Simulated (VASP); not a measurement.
InSb3, 8 atoms in the cell. Symmetry: P4mm, No. 99, tetragonal system. The conventional cell has a = 4.814 Å, b = 4.814 Å, c = 11.628 Å, α = 90.00°, β = 90.00°, γ = 90.00°. In (site symmetry 4mm) has 12 Sb at 3.40 Å within 4.5 Å. In (site symmetry 4mm) has 8 Sb at 3.40 Å within 4.5 Å. Sb (site symmetry 2mm) has 2 In at 3.40 Å and 6 Sb at 3.40 Å within 4.5 Å. Within 4.5 Å of Sb (site symmetry 2mm) lie 4 In at 3.40 Å and 8 Sb at 3.40 Å. Sb (site symmetry 4mm) has 8 Sb at 3.40 Å and 4 In at 3.40 Å within 4.5 Å. Sb (site symmetry 4mm) has 4 Sb at 3.40 Å and 4 In at 3.40 Å within 4.5 Å.  This cell differs from its parent crystal: the distance across one plane changed.

* Program: VASP 6.6.1
* Task: single point
* Functional: PBE
* Potentials or basis: VASP PAW PBE potentials, release 64 (In_d, Sb)
* Cutoff: 520 eV
* k mesh: 10 × 10 × 5
* Occupations: gaussian, width 0.15 eV
* Spin: no spin polarisation
* Dipole correction: no
* Further INCAR settings: ALGO = Normal; EDIFF = 1e-06; NBANDS = 38

Potentials or basis: VASP PAW PBE potentials, release 64 (In_d, Sb).

Run with:

```sh
$ cat potpaw_PBE.64/In_d/POTCAR potpaw_PBE.64/Sb/POTCAR > POTCAR
$ mpirun -np 1 vasp_std > vasp.out
```

Hardware: 1 thread of AMD EPYC 9R45 96-Core Processor (Zen 5), with other jobs on the host.

**Question.** How long does it take, and how much memory?

**Answer.** Wall time 4.6 min on 1 thread of AMD EPYC 9R45 96-Core Processor (Zen 5), on a shared host, peak memory 0.64 GiB. Counts: scf iterations 14, k points 63.
